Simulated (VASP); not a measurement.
BaZrO3: single point with r2SCAN

BaZrO3:

```
Ba Zr O
1.0
     4.12219    0.00000    0.00000
     0.00000    4.12219    0.00000
     0.00000    0.00000    4.21259
Ba Zr O
1 1 3
Direct
  0.00000 0.00000 0.00000
  0.50000 0.50000 0.50000
  0.50000 0.50000 0.00000
  0.00000 0.50000 0.50000
  0.50000 0.00000 0.50000
```

* Program: VASP 6.6.1
* Task: single point
* Functional: r2SCAN
* Potentials or basis: VASP PAW PBE potentials, release 64 (Ba_sv, Zr_sv, O)
* Cutoff: 580 eV
* k mesh: 4 × 4 × 2
* Occupations: fermi-dirac, width 0.05 eV
* Spin: no spin polarisation

- Pressure: 8.4 GPa
- Band gap on the k mesh: 3.67 eV (least direct gap 3.90 eV)

Stress tensor (GPa, compression positive):
```
9.88 0.00 0.00
0.00 9.88 0.00
0.00 0.00 5.46
```

Levels at points of the mesh, in eV from the valence-band top:
```
           k point  band 16  band 17  band 18  band 19  band 20  band 21  band 22  band 23  band 24  band 25
(0.00, 0.00, 0.00)    -1.01    -1.01    -0.23    -0.23    -0.23     3.67     3.67     3.76     5.10     5.27
(0.50, 0.00, 0.00)    -1.87    -1.86    -1.70    -0.46    -0.44     4.15     6.43     6.44     7.15     7.47
(0.50, 0.50, 0.00)    -2.63    -0.79    -0.79    -0.76    -0.10     6.38     6.38     7.25     7.26     8.59
(0.00, 0.00, 0.50)    -1.81    -1.58    -1.58    -0.48    -0.48     4.18     6.19     6.19     6.87     7.36
(0.50, 0.00, 0.50)    -2.34    -1.05    -1.05    -0.78    -0.10     6.19     6.40     7.03     7.30     8.42
(0.50, 0.50, 0.50)    -2.53    -2.53    -0.03     0.00     0.00     6.66     6.66     6.81     7.68     7.68
```

Run time: 71 s on 1 thread of Intel Xeon 8481C (shared host), peak memory 0.21 GiB.

Caveat: the k points lie up to 0.75 Å⁻¹ apart; the PAW data sets were made with another functional, which shifts forces and pressure a little; spin-orbit coupling is left out, which moves the levels of the heavy elements. A k mesh can miss the band edges.
